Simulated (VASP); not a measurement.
Set up this calculation in VASP 6.6.1, as the native input.

* Task: single point
* Functional: LDA
* Potentials or basis: VASP PAW LDA potentials, release 64 (Y_sv)
* Cutoff: 520 eV
* k mesh: 2 × 2 × 1
* Occupations: fermi-dirac, width 0.1 eV
* Spin: no spin polarisation
* Dipole correction: no
* Further INCAR settings: LREAL = Auto; ALGO = Normal; EDIFF = 1e-07; NBANDS = 108

The structure of Y (a cell with a defect) lies in POSCAR:

```
Y
1.0
   -3.6500000000     -6.3219850000      0.0000000000
    5.4750000000     -3.1609930000      0.0000000000
    0.0000000000      0.0000000000     11.4683000000
Y
17
Direct
    0.7978071769      0.4421579191     -0.0283142586
    0.5006364718      0.3129709602      0.2701402970
    0.7525342201      0.5086348583      0.5040379259
    0.4998284099      0.3583753264      0.7459150880
    0.4998450090      0.0849953756      0.0027221543
    0.2476388628      0.8483002252      0.2721781601
    0.4999405902      0.0070467938      0.5205357034
    0.2471542656      0.8358325394      0.7650863482
    0.2014167180      0.4418747317     -0.0286615083
    0.0005161395      0.3493593852      0.2376769968
    0.2475845102      0.5083808848      0.5039162075
   -0.0002798839      0.3131886074      0.7340099397
    0.0000503066     -0.0460081453      0.0201459506
    0.7526505278      0.8477647983      0.2717848035
   -0.0001774463      0.0183325530      0.5004878476
    0.7526583315      0.8358657952      0.7651034821
    0.4991849902      0.6553201915      0.0673388622
```

The input as run:

INCAR

```
  PREC = Accurate
  ENCUT = 520
  EDIFF = 1E-7
  ISMEAR = -1
  SIGMA = 0.1
  LREAL = Auto
  LASPH = T
  NELM = 80
  ALGO = Normal
  ISIF = 2
  LWAVE = F
  LCHARG = F
  NBANDS = 108
```

KPOINTS

```
Automatic mesh
0
Gamma
  2 2 1
```

Potentials or basis: VASP PAW LDA potentials, release 64 (Y_sv).

Command:

```bash
$ cat potpaw_LDA.64/Y_sv/POTCAR > POTCAR
$ mpirun -np 1 vasp_std > vasp.out
```

It gave:

* Pressure: -1.7 GPa
* Largest force: 0.047 eV/Å
* Band gap on the k mesh: zero (an odd number of electrons rules out a gap without spin polarisation)

Caveat: the k points lie up to 0.55 Å⁻¹ apart, too coarse for converged energies and pressures of a metal.

Run time: 6.5 min on 1 thread of Intel(R) Xeon(R) 6975P-C (Granite Rapids) (shared host), peak memory 0.45 GiB.
